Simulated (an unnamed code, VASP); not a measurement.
## Two plane-wave programs on Li2S

The input INCAR:

```
PREC = Accurate
ENCUT = 750
EDIFF = 1E-6
ISMEAR = 0
SIGMA = 0.01
LREAL = F
LASPH = T
NELM = 120
ALGO = Normal
ISIF = 2
LWAVE = F
LCHARG = F
GGA = PE
NBANDS = 13
GGA_COMPAT = F
```

File KPOINTS:

```
regular mesh
0
Gamma
  4 4 4
```

POSCAR

```
Li2S
1.0
    0.0006888481      2.8337812266      2.8700805253
    2.8241772867     -0.0324856760      2.9032550494
    2.8019444654      2.8447129461     -0.0102428714
Li S
2 1
Direct
    0.2144700000      0.2740400000      0.2569000000
    0.7345200000      0.7468200000      0.7911200000
    0.0220700000      0.0121600000      0.0014900000
```

Input for the unnamed code:

```yaml
crystal:
  lattice:
    - [0.000688848077991447, 2.833781226580119, 2.8700805252986252]
    - [2.8241772867101513, -0.032485676025857516, 2.9032550494024743]
    - [2.8019444654103407, 2.8447129460786793, -0.010242871420568473]
  atoms:
    - { symbol: Li, position: [0.21447, 0.27404, 0.2569] }
    - { symbol: Li, position: [0.73452, 0.74682, 0.79112] }
    - { symbol: S, position: [0.02207, 0.01216, 0.00149] }
basis:
  ecutwfc: 540.0
  xc_grid: 2
kpoints:
  mp_grid:
    grid: [4, 4, 4]
hamiltonian:
  xc: pbe
scf:
  convergence:
    dr2_threshold: 1.0e-09
  occupations:
    method: fixed
output:
  forces: true
  stress: true
```

Alike in both runs: task single point; functional PBE; k mesh 4 × 4 × 4; no spin polarisation.

```csv
,VASP,unnamed code
version,VASP 6.6.1,unnamed code
potentials or method,"VASP PAW PBE potentials, release 64 (Li_sv, S), cutoff 750 eV","plane waves, PAW"
occupations,"gaussian, width 0.01 eV",fixed
valence electrons in the cell,12,12
```

|  | VASP | unnamed code | unnamed code less VASP |
| --- | --- | --- | --- |
| pressure (GPa) | 0.6 | 0.7 | +0.12 |
| traceless stress, the component that is largest in VASP (GPa) | -1.12 | -1.12 | 0.000 |
| rms of the force components (eV/Å) | 0.279 | 0.277 | -0.0021 |

Atom by atom the forces differ by 0.002 eV/Å (rms over components). The unnamed code's warnings: stress scf threshold loose.

The k mesh is coarse, so the values compare programs but aren't converged.
